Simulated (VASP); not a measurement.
# Sb (Im-3m) in VASP: single point with r2SCAN

Aim: the single point of Sb with r2SCAN.

All numbers are computed with VASP 6.6.1; they aren't measurements. Logs are shortened: lines on timing, memory, paths and dates and some standing lists are left out, and cuts for length are marked.

## (1) The cell of the first run

Symmetry: Im-3m, No. 229, cubic system. The conventional cell has a = 3.729 Å, b = 3.729 Å, c = 3.729 Å, α = 90.00°, β = 90.00°, γ = 90.00°. Sb (site symmetry m-3m) has 14 Sb at 3.23 to 3.73 Å within 4.2 Å.

This isn't the form of Sb at room conditions, which is rhombohedral.

## (2) Single point, r2SCAN

POSCAR

```
Sb
1.0
   -1.8646771438      1.8646771438      1.8646771438
    1.8646771438     -1.8646771438      1.8646771438
    1.8646771438      1.8646771438     -1.8646771438
Sb
1
Direct
    0.0000000000      0.0000000000      0.0000000000
```

INCAR.step1

```
SYSTEM = Sb
PREC = Accurate ; ENCUT = 550
ISMEAR = 0 ; SIGMA = 0.1
LREAL = .False. ; LASPH = .True.
NELM = 120 ; NBANDS = 8
GGA = PE ; ALGO = Normal
EDIFF = 1E-5 ; LWAVE = .True.
LCHARG = .False. ; GGA_COMPAT = .False.
```

INCAR.step2

```
SYSTEM = Sb
PREC = Accurate ; ENCUT = 550
EDIFF = 1E-6 ; ISMEAR = 0
SIGMA = 0.1 ; LREAL = .False.
LASPH = .True. ; NELM = 120
ALGO = Normal ; ISIF = 2
LWAVE = .False. ; LCHARG = .False.
METAGGA = R2SCAN ; LMIXTAU = .True.
NBANDS = 8 ; ISTART = 1
GGA_COMPAT = .False.
```

KPOINTS

```
Automatic mesh
0
Gamma
  16 16 16
  0 0 0
```

Potentials or basis: VASP PAW PBE potentials, release 64 (Sb).

Command:

```bash
$ cat potpaw_PBE.64/Sb/POTCAR > POTCAR
$ cp INCAR.step1 INCAR
$ mpirun -np 1 vasp_std > vasp.out
$ cp INCAR.step2 INCAR
$ mpirun -np 1 vasp_std > vasp.out
```

OUTCAR:

```text
SYSTEM = Sb
   PREC = Accurate
   ENCUT = 550
   EDIFF = 1E-6
   ISMEAR = 0
   LREAL = .False.
   LASPH = .True.
   NELM = 120
   ISIF = 2
   METAGGA = R2SCAN
   ISTART = 1

 ion  position               nearest neighbor table
   1  0.000  0.000  0.000-

  LATTYP: Found a body centered cubic cell.
 ALAT       =     3.7293542876

  Lattice vectors:

 A1 = (  -1.8646771438,   1.8646771438,   1.8646771438)
 A2 = (   1.8646771438,  -1.8646771438,   1.8646771438)
 A3 = (   1.8646771438,   1.8646771438,  -1.8646771438)

Analysis of symmetry for initial positions (statically):
=====================================================================
 Subroutine PRICEL returns:
 Original cell was already a primitive cell.

 Routine SETGRP: Setting up the symmetry group for a
 body centered cubic supercell.

 Subroutine GETGRP returns: Found 48 space group operations
 (whereof 48 operations were pure point group operations)
 out of a pool of 48 trial point group operations.

The static configuration has the point symmetry O_h .

Analysis of symmetry for dynamics (positions and initial velocities):
=====================================================================
 Subroutine PRICEL returns:
 Original cell was already a primitive cell.

 Routine SETGRP: Setting up the symmetry group for a
 body centered cubic supercell.

 Subroutine GETGRP returns: Found 48 space group operations
 (whereof 48 operations were pure point group operations)
 out of a pool of 48 trial point group operations.

The dynamic configuration has the point symmetry O_h .

 Subroutine INISYM returns: Found 48 space group operations
 (whereof 48 operations are pure point group operations),
 and found     1 'primitive' translations

----------------------------------------------------------------------------------------

                                     Primitive cell

  volume of cell :      25.9341

  direct lattice vectors                    reciprocal lattice vectors
    -1.864677144  1.864677144  1.864677144     0.000000000  0.268142934  0.268142934
     1.864677144 -1.864677144  1.864677144     0.268142934  0.000000000  0.268142934
     1.864677144  1.864677144 -1.864677144     0.268142934  0.268142934  0.000000000

  length of vectors
     3.229715553  3.229715553  3.229715553     0.379211374  0.379211374  0.379211374

  position of ions in fractional coordinates (direct lattice)
     0.000000000  0.000000000  0.000000000

  ion indices of the primitive-cell ions
   primitive index   ion index
                 1           1

----------------------------------------------------------------------------------------

 KPOINTS: Automatic mesh

Automatic generation of k-mesh.
 Grid dimensions read from file:
 generate k-points for:   16   16   16

 Generating k-lattice:

  Cartesian coordinates                     Fractional coordinates (reciprocal lattice)
     0.000000000  0.016758933  0.016758933     0.062500000  0.000000000  0.000000000
     0.016758933  0.000000000  0.016758933     0.000000000  0.062500000  0.000000000
     0.016758933  0.016758933  0.000000000     0.000000000  0.000000000  0.062500000

  Length of vectors
     0.023700711  0.023700711  0.023700711

  Shift w.r.t. Gamma in fractional coordinates (k-lattice)
     0.000000000  0.000000000  0.000000000

 Subroutine IBZKPT returns following result:
 ===========================================

 Found    145 irreducible k-points:

 Following reciprocal coordinates:
            Coordinates               Weight
  0.000000  0.000000  0.000000      1.000000
  0.062500  0.000000  0.000000     12.000000
  0.125000  0.000000  0.000000     12.000000
  0.187500  0.000000  0.000000     12.000000
  0.250000  0.000000  0.000000     12.000000
  0.312500  0.000000  0.000000     12.000000
[... 16 lines left out ...]
  0.187500  0.187500  0.000000     24.000000
  0.250000  0.187500  0.000000     48.000000
 [... further k-points ...]
   k-points           NKPTS =    145   k-points in BZ     NKDIM =    145   number of bands    NBANDS=      8
   number of dos      NEDOS =    301   number of ions     NIONS =      1
   total plane-waves  NPLWV =  21952
   dimension x,y,z NGX =    28 NGY =   28 NGZ =   28
   dimension x,y,z NGXF=    56 NGYF=   56 NGZF=   56
   ions per type =               1
   NGX,Y,Z   is equivalent  to a cutoff of  14.41, 14.41, 14.41 a.u.
   NGXF,Y,Z  is equivalent  to a cutoff of  28.83, 28.83, 28.83 a.u.
 SYSTEM =  Sb
   PREC   = accura    normal or accurate (medium, high low for compatibility)
   ISTART =      1    job   : 0-new  1-cont  2-samecut
   ICHARG =      0    charge: 1-file 2-atom 10-const
   ISPIN  =      1    spin polarized calculation?
   LNONCOLLINEAR =      F non collinear calculations
   LSORBIT =      F    spin-orbit coupling
   LASPH  =      T    aspherical Exc in radial PAW
   ENCUT  =  550.0 eV  40.42 Ry    6.36 a.u.   6.18  6.18  6.18*2*pi/ulx,y,z
   NELM   =    120;   NELMIN=  2; NELMDL=  0     # of ELM steps
   EDIFF  = 0.1E-05   stopping-criterion for ELM
   LREAL  =      F    real-space projection
   EDIFFG = 0.1E-04   stopping-criterion for IOM
   NSW    =      0    number of steps for IOM
   IBRION =     -1    ionic relax: 0-MD 1-quasi-New 2-CG
   NFREE  =      0    steps in history (QN), initial steepest desc. (CG)
   ISIF   =      2    stress and relaxation
   ISYM   =      2    0-nonsym 1-usesym 2-fastsym
   POTIM  = 0.5000    time-step for ionic-motion
   TEBEG  =    0.0;   TEEND  =   0.0 temperature during run
   PSTRESS=    0.0 pullay stress
   NELECT =       5.0000    total number of electrons
   NUPDOWN=      -1.0000    fix difference up-down
   EMIN   =  10.00;   EMAX   =-10.00  energy-range for DOS
   EFERMI =   0.00;   METHOD = LEGACY
   ISMEAR =     0;   SIGMA  =   0.10  broadening in eV -4-tet -1-fermi 0-gaus
   EFERMI_NEDOS =   21; number of points for ismear=-14 and -15
   IALGO  =     38    algorithm
   IMIX   =      4    mixing-type and parameters
     AMIX     =   0.40;   BMIX     =  1.00
     AMIX_MAG =   1.60;   BMIX_MAG =  1.00
  volume/ion in A,a.u.               =      25.93       175.01
  Fermi-wavevector in a.u.,A,eV,Ry     =   0.945746  1.787201 12.169534  0.894436
  Thomas-Fermi vector in A             =   2.073677
   LORBIT       =      0    0 simple, 1 ext, 2 COOP (PROOUT), +10 PAW based schemes
   METAGGA = R2SCAN    functional components
   LHFCALC =     F    Hartree Fock is set to
   AEXX    =    0.0000 exact exchange contribution
   IVDW    =     0    specifies the selected vdW correction
   LEPSILON=     F    determine dielectric tensor
   LRPA    =     F    only Hartree local field effects (RPA)
 non-spin polarized calculation
 Gauss-broadening in eV      SIGMA  =   0.10
  energy-cutoff  :      550.00
  volume of cell :       25.93
 maximum number of plane-waves:       784
 NGX is ok and might be reduce to    28

 number of electron       5.0000000 magnetization

 Free energy of the ion-electron system (eV)
  ---------------------------------------------------
  ext. energy  EPLUGINS =         0.00000000
  ---------------------------------------------------
  free energy    TOTEN  =       -25.33886190 eV

  energy without entropy =      -25.33513389  energy(sigma->0) =      -25.33699789

 E-fermi :   8.8391     XC(G=0): -10.9593

 val. band max:        8.8328150191   @ k =  -0.4375   0.5000   0.3125
 cond. band min:       8.8459355186   @ k =   0.5000   0.5000   0.1875
 fundamental gap:      0.0131204995
 Fermi energy:         8.8390830671

 k-point     1 :       0.0000    0.0000    0.0000
  band No.  band energies     occupation
      1      -4.8866      2.00000
      2      14.9828      0.00000
      3      14.9828      0.00000
      4      14.9828      0.00000
      5      19.9943      0.00000
      6      19.9943      0.00000
      7      19.9943      0.00000
      8      21.5738      0.00000

 k-point     2 :       0.0625    0.0000    0.0000
  band No.  band energies     occupation
      1      -4.7969      2.00000
      2      14.2679      0.00000
      3      14.6538      0.00000
      4      14.9067      0.00000
      5      19.4608      0.00000
      6      19.5785      0.00000
      7      20.4162      0.00000
      8      21.1362      0.00000

 k-point     3 :       0.1250    0.0000    0.0000
  band No.  band energies     occupation
      1      -4.5282      2.00000
      2      12.6076      0.00000
      3      13.9034      0.00000
      4      14.6860      0.00000
      5      18.6438      0.00000
      6      18.6798      0.00000
      7      20.7892      0.00000
      8      21.3037      0.00000

 k-point     4 :       0.1875    0.0000    0.0000
  band No.  band energies     occupation
      1      -4.0825      2.00000
      2      10.6178      0.00000
      3      13.0481      0.00000
      4      14.3535      0.00000
      5      17.8535      0.00000
      6      17.9032      0.00000
      7      20.7771      0.00000
      8      21.6643      0.00000

 k-point     5 :       0.2500    0.0000    0.0000
  band No.  band energies     occupation
      1      -3.4641      2.00000
      2       8.5886      1.99960
      3      12.2488      0.00000
      4      13.9711      0.00000
      5      17.1839      0.00000
      6      17.2872      0.00000
      7      21.0807      0.00000
      8      22.1329      0.00000
[... 177 lines left out ...]
 k-point    22 :       0.4375    0.1250    0.0000
  band No.  band energies     occupation
      1      -0.1320      2.00000
      2       3.0394      2.00000
      3       9.0755      0.00083
      4      12.0639      0.00000
      5      16.7178      0.00000
      6      18.7518      0.00000
      7      22.5393      0.00000
      8      23.2665      0.00000

 k-point    23 :       0.1875    0.1875    0.0000
  band No.  band energies     occupation
      1      -2.5117      2.00000
      2       7.3240      2.00000
      3       9.4737      0.00000
      4      12.6030      0.00000
      5      17.7872      0.00000
      6      18.8139      0.00000
      7      21.5928      0.00000
      8      22.7370      0.00000

 k-point    24 :       0.2500    0.1875    0.0000
  band No.  band energies     occupation
      1      -1.6815      2.00000
      2       5.9630      2.00000
      3       8.4836      2.00000
      4      12.1985      0.00000
      5      17.6832      0.00000
      6      19.1756      0.00000
      7      21.7342      0.00000
      8      23.8184      0.00000

 [... further k-points ...]

------------------------ aborting loop because EDIFF is reached ----------------------------------------

  FORCE on cell =-STRESS in cart. coord.  units (eV):
  Direction    XX          YY          ZZ          XY          YZ          ZX
  --------------------------------------------------------------------------------------
  -------------------------------------------------------------------------------------
  Total        0.4137922      0.4137922      0.4137922      0.0000000     -0.0000000      0.0000000
  in kB       25.5635931     25.5635931     25.5635931      0.0000000     -0.0000000      0.0000000
  external PRESSURE =      25.5635931 kB  Pullay stress =       0.0000000 kB

 VOLUME and BASIS-vectors are now :
 -----------------------------------------------------------------------------
  energy-cutoff  :      550.00
  volume of cell :       25.93
      direct lattice vectors                 reciprocal lattice vectors
    -1.864677144  1.864677144  1.864677144     0.000000000  0.268142934  0.268142934
     1.864677144 -1.864677144  1.864677144     0.268142934  0.000000000  0.268142934
     1.864677144  1.864677144 -1.864677144     0.268142934  0.268142934  0.000000000

 POSITION                                       TOTAL-FORCE (eV/Angst)
 -----------------------------------------------------------------------------------
      0.00000      0.00000      0.00000         0.000000      0.000000     -0.000000
 -----------------------------------------------------------------------------------
    total drift:                               -0.000000      0.000000      0.000000

  FREE ENERGIE OF THE ION-ELECTRON SYSTEM (eV)
  ---------------------------------------------------
  free  energy   TOTEN  =       -25.3388618983 eV

  energy  without entropy=      -25.3351338910  energy(sigma->0) =      -25.33699789
```

Wall time 2.6 min (1 thread of AMD EPYC (Zen 4), shared host); peak memory 0.15 GiB.

What came out:

```
Free energy            : -25.3389 eV
Pressure               : 2.6 GPa
Band gap on the k mesh : zero (an odd number of electrons rules out a gap without spin polarisation)
```

Levels at points of the mesh, in eV from the Fermi level:
```csv
k point,band 1,band 2,band 3,band 4,band 5,band 6,band 7
"(0.00, 0.00, 0.00)",-13.73,6.14,6.14,6.14,11.16,11.16,11.16
"(0.50, 0.00, 0.00)",-9.18,-6.09,1.83,4.22,7.19,7.35,15.06
"(0.50, 0.50, 0.50)",-5.37,-2.25,-2.25,-2.25,3.32,3.32,18.64
```

Caveat: the PAW data sets were made with another functional, which shifts forces and pressure a little; spin-orbit coupling is left out, which moves the levels of the heavy elements; an odd number of electrons without spin polarisation forces a metal; a magnetic or distorted state may lie lower.
